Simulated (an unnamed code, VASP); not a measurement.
One calculation of BN, two programs

```
CELL_PARAMETERS angstrom
-2.54101 0.00000 0.00000
-1.27051 -2.20058 0.00000
-0.95288 -0.55015 12.60989
ATOMIC_POSITIONS crystal
B 0.60941 0.60941 0.22904
B 0.52607 0.52607 0.56238
B 0.44274 0.44274 0.89571
B 0.31774 0.31774 0.06238
B 0.23441 0.23441 0.39571
B 0.15107 0.15107 0.72904
N 0.64061 0.64061 0.10422
N 0.55728 0.55728 0.43756
N 0.47394 0.47394 0.77089
N 0.09894 0.09894 0.93756
N 0.26561 0.26561 0.27089
N 0.18228 0.18228 0.60422
```

Alike in both runs: task single point; functional PBEsol; k mesh 10 × 10 × 2; occupations gaussian, width 0.05 eV; no spin polarisation.

```csv
,VASP,unnamed code
version,VASP 6.6.1,unnamed code
potentials or method,"VASP PAW PBE potentials, release 64 (B, N)","scalar-relativistic, plane waves, PAW"
plane-wave cutoff (eV),600,420
valence electrons in the cell,48,48
```

The unnamed code gave:

| Item | Value |
| --- | --- |
| gap on the k mesh at the Fermi level (eV) | 2.44 |
| least direct gap on the mesh (eV) | 3.73 |
| pressure (GPa) | -0.2 |
| traceless stress, the component that is largest in VASP (GPa) | 6.80 |
| rms of the force components (eV/Å) | 0.493 |

Task: Estimate VASP's values.

Result: gap on the k mesh at the Fermi level (eV): 2.43; least direct gap on the mesh (eV): 3.72; pressure (GPa): 0.1; traceless stress, the component that is largest in VASP (GPa): 6.69; rms of the force components (eV/Å): 0.490.

VASP's potentials were made for PBE, not for PBEsol. Atom by atom the forces differ by 0.005 eV/Å (rms over components).

Run times:

|  | VASP | unnamed code |
| --- | --- | --- |
| wall time | not given | 2.9 s |
| run on | 1 core | 2 threads |
| processor | Intel Xeon 6975P-C (Granite Rapids) | Intel Xeon 6975P-C (Granite Rapids) |
| launch command | `mpirun -np 1 vasp_std > vasp.out` | `dft run input.yaml --threads 2 --pin off --max-ram 5120MiB --backend cpu --events-out ev --progress --plain --runs-dir out` |

Each run was timed once on a host shared with other jobs, which can slow it. A run may also have computed things that aren't shown. The unnamed code was a development build.
